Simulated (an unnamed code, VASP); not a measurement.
# Two plane-wave programs on MgF2

```xyz
3
Lattice="0.0000 2.4892 2.4613 2.4892 0.0000 2.4613 2.4892 2.4892 0.0000" Properties=species:S:1:pos:R:3 pbc="T T T"
Mg    0.0000    0.0000    0.0000
F     1.2446    1.2446    1.2307
F     3.7337    3.7337    3.6920
```

Change from the starting cell: biaxial_xy strain +1.1%.

Alike in both runs: task single point; functional r2SCAN; k mesh 10 × 10 × 10; no spin polarisation.

|  | VASP | unnamed code |
| --- | --- | --- |
| version | VASP 6.6.1 | unnamed code |
| potentials or method | VASP PAW PBE potentials, release 64 (Mg, F) | plane waves, PAW |
| plane-wave cutoff (eV) | 520 | 500 |
| occupations | gaussian, width 0.01 eV | fixed |
| valence electrons in the cell | 16 | 24 |

The unnamed code gave:

| Property | Result |
| --- | --- |
| gap on the k mesh at the Fermi level (eV) | 7.12 |
| pressure (GPa) | -2.6 |
| traceless stress, the component that is largest in VASP (GPa) | 1.95 |

Task: Estimate VASP's values.

Result: gap on the k mesh at the Fermi level (eV): 7.08; pressure (GPa): -3.9; traceless stress, the component that is largest in VASP (GPa): 1.97.

VASP's potentials were made for PBE, not for r2SCAN. VASP's potentials hold 16 valence electrons a cell and the unnamed code's 24, so a difference there can come from the potentials and not from the codes.

Cost of the runs:

|  | VASP | unnamed code |
| --- | --- | --- |
| wall time | not given | 2.1 s |
| run on | 1 core | 4 threads |
| processor | Intel Xeon Platinum 8559C (Emerald Rapids) | Arm Neoverse V1 |
| launch command | `mpirun -np 1 vasp_std > vasp.out` | `dft run input.yaml --threads 4 --pin off --max-ram 3686MiB --backend cpu --events-out ev --progress --plain --runs-dir out` |

Each time is that of a single run on a shared host, so it is rough. A time includes anything else that the run computed. The unnamed code was a development build.
